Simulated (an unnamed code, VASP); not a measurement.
**Two plane-wave programs on Re**

INCAR

```
PREC = Accurate ; ENCUT = 520
EDIFF = 1E-6 ; ISMEAR = 0
SIGMA = 0.15 ; LREAL = False
LASPH = True ; NELM = 100
ALGO = Fast ; ISIF = 2
LWAVE = False ; LCHARG = False
GGA = PS ; NBANDS = 10
```

Contents of KPOINTS:

```
regular mesh
0
Gamma
  20 20 20
```

The input POSCAR:

```
Re
1.0
    0.0148125000      1.9750000000      1.9750000000
    1.9750000000      0.0148125000      1.9750000000
    1.9898125000      1.9898125000      0.0000000000
Re
1
Direct
    0.0000000000      0.0000000000      0.0000000000
```

Input for the unnamed code:

```yaml
crystal:
  lattice:
    - [0.0148125, 1.975, 1.975]
    - [1.975, 0.0148125, 1.975]
    - [1.9898125, 1.9898125, 0.0]
  atoms:
    - { symbol: Re, position: [0.0, 0.0, 0.0] }
basis:
  ecutwfc: 420
kpoints:
  mp_grid: { grid: [20, 20, 20] }
hamiltonian:
  xc: pbesol
scf:
  occupations: { method: gaussian, width: 0.15 }
output:
  forces: true
  stress: true
  eigenvalues: true
```

Change from the starting cell: strain +0.0150 x Voigt [0, 0, 0, 0, 0, 1], atoms carried along.

Alike in both runs: task single point; functional PBEsol; k mesh 20 × 20 × 20; occupations gaussian, width 0.15 eV; no spin polarisation.

```csv
,VASP,unnamed code
version,VASP 6.6.1,unnamed code
potentials or method,"VASP PAW PBE potentials, release 64 (Re)","scalar-relativistic, plane waves, PAW"
plane-wave cutoff (eV),520,420
valence electrons in the cell,7,15
```

The unnamed code gave:

```
gap on the k mesh at the Fermi level (eV)                     : none
pressure (GPa)                                                : -18.5
traceless stress, the component that is largest in VASP (GPa) : -2.99
```

Estimate VASP's values.

gap on the k mesh at the Fermi level (eV): none; pressure (GPa): -19.0; traceless stress, the component that is largest in VASP (GPa): -2.95.

VASP's potentials were made for PBE, not for PBEsol. A gap of «none» marks a metal or a gap that the smearing closes. VASP's potentials hold 7 valence electrons a cell and the unnamed code's 15, so a difference there can come from the potentials and not from the codes.

Neither program's run includes spin-orbit coupling.

Time and hardware:

|  | unnamed code | VASP |
| --- | --- | --- |
| wall time | 12 s | not given |
| run on | 1 thread | 1 core |
| processor | Arm Neoverse V1 | Intel Xeon 6975P-C (Granite Rapids) |
| launch command | `dft run input.yaml --threads 1 --pin off --max-ram 2560MiB --backend cpu --events-out ev --progress --plain --runs-dir out` | `mpirun -np 1 vasp_std > vasp.out` |

Each time is that of a single run on a host shared with other jobs, which can slow it. A time includes anything else that the run computed. The unnamed code was a development build.
